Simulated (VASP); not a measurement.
Here is a VASP 6.6.1 calculation.

File INCAR:

```
ALGO = Normal ; DIPOL = 0.5 0.5 0.575
EDIFF = 1E-6 ; ENCUT = 400
GGA = PE ; GGA_COMPAT = False
IDIPOL = 3 ; ISIF = 2
ISMEAR = 0 ; ISPIN = 2
IVDW = 12 ; LASPH = True
LCHARG = True ; LDIPOL = True
LELF = True ; LMAXMIX = 4
LORBIT = 11 ; LREAL = False
LVACPOTAV = True ; LVHAR = True
LWAVE = False ; MAGMOM = 2
NBANDS = 16 ; NELM = 200
NELMDL = -8 ; PREC = Accurate
SIGMA = 0.05
```

KPOINTS

```
k-points
0
Gamma
  6 6 1
```

Contents of POSCAR:

```
Ti
1.0
    6.1529513354      0.0000000000      0.0000000000
   -3.0764756677      5.3286121647      0.0000000000
    0.0000000000      0.0000000000     25.2636701582
Ti
1
Direct
    0.3403339729      0.6806679458      0.5747062550
```

Potentials or basis: VASP PAW PBE potentials, release 64 (Ti_sv).

Run with:

```bash
$ cat potpaw_PBE.64/Ti_sv/POTCAR > POTCAR
$ mpirun -np 1 vasp_std > vasp.out
```

What does it give for the site moments?

Ti +2.12 μB.

What does it give for the dispersion energy per atom?

-0.067 eV.

Estimate the net moment.

3.08 μB per cell.

The PBE+D3(BJ) single point behind this took 4.4 min (wall time) on one MPI rank of Intel Xeon (Emerald Rapids). The host was shared, so the time is rough.
